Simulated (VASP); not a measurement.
Ca3ZrN3:

```
Ca Zr N
1.0
     4.59085    0.00000    0.00000
    -2.29542    3.97579    0.00000
     0.00000    0.00000    6.94996
Ca Zr N
3 1 3
Cartesian
  0.0000 0.0000 0.0000
  0.0000 0.0000 3.4750
  0.0000 2.6505 3.4750
  0.0000 2.6505 0.0000
  2.2954 1.3253 3.4750
  0.0000 0.0000 1.9375
  0.0000 0.0000 5.0125
```

The cell was generated, and may not be a known phase.

```yaml
Program: VASP 6.6.1
Task: relaxation of cell and atoms
Functional: PBE
Potentials_or_basis: VASP PAW PBE potentials, release 64 (Ca_sv, Zr_sv, N)
Cutoff: 600 eV
k_mesh: 3 × 3 × 2
Occupations: gaussian, width 0.15 eV
Spin: no spin polarisation
```

At the start: pressure 23.8 GPa; volume 18.12 Å³/atom.

Task: Where does the relaxation end?

Result: Over 7 steps the energy falls by 908.9 meV/atom and the volume is 22.56 Å³/atom (+24.5 %); space group P-6m2 (No. 187, to 0.1 Å) before and after.

The path:
| step | energy change (eV) | largest force (eV/Å) | pressure (GPa) | volume (Å³) |
| --- | --- | --- | --- | --- |
| 1 | 0.0000 | 8.1906 | 23.82 | 126.85 |
| 2 | -5.3950 | 1.5296 | -4.27 | 178.55 |
| 3 | -6.2863 | 1.1702 | 0.08 | 159.27 |
| 4 | -6.2891 | 1.1067 | 0.32 | 158.60 |
| 5 | -6.3524 | 0.0863 | -0.79 | 159.83 |
| 6 | -6.3567 | 0.1349 | -0.59 | 159.58 |
| 7 | -6.3620 | 0.0036 | -0.16 | 157.90 |

Final structure:
```yaml
crystal:
  lattice:
    - [4.62586, 0.00000, 0.00000]
    - [-2.31293, 4.00611, 0.00000]
    - [0.00000, 0.00000, 8.52073]
  atoms:
    - { symbol: Ca, position: [0.00000, 0.00000, 0.00000] }
    - { symbol: Ca, position: [0.00000, 0.00000, 0.50000] }
    - { symbol: Ca, position: [0.33333, 0.66667, 0.50000] }
    - { symbol: Zr, position: [0.33333, 0.66667, 0.00000] }
    - { symbol: N, position: [0.66667, 0.33333, 0.50000] }
    - { symbol: N, position: [0.00000, 0.00000, 0.24330] }
    - { symbol: N, position: [0.00000, 0.00000, 0.75670] }
```

Caveat: the k points lie up to 0.52 Å⁻¹ apart in the final cell, too coarse for converged energies and pressures of a metal; the volume moved by over 15 % at a fixed basis, so the end points are rough; an odd number of electrons without spin polarisation forces a metal; a magnetic or distorted state may lie lower.

The PBE cell relaxation behind this (7 atoms in its input) needed 3.3 min of wall time on one MPI rank of AMD EPYC 9R45 (Zen 5). Launch command: `mpirun -np 1 vasp_std > vasp.out`. The host was shared with other jobs.
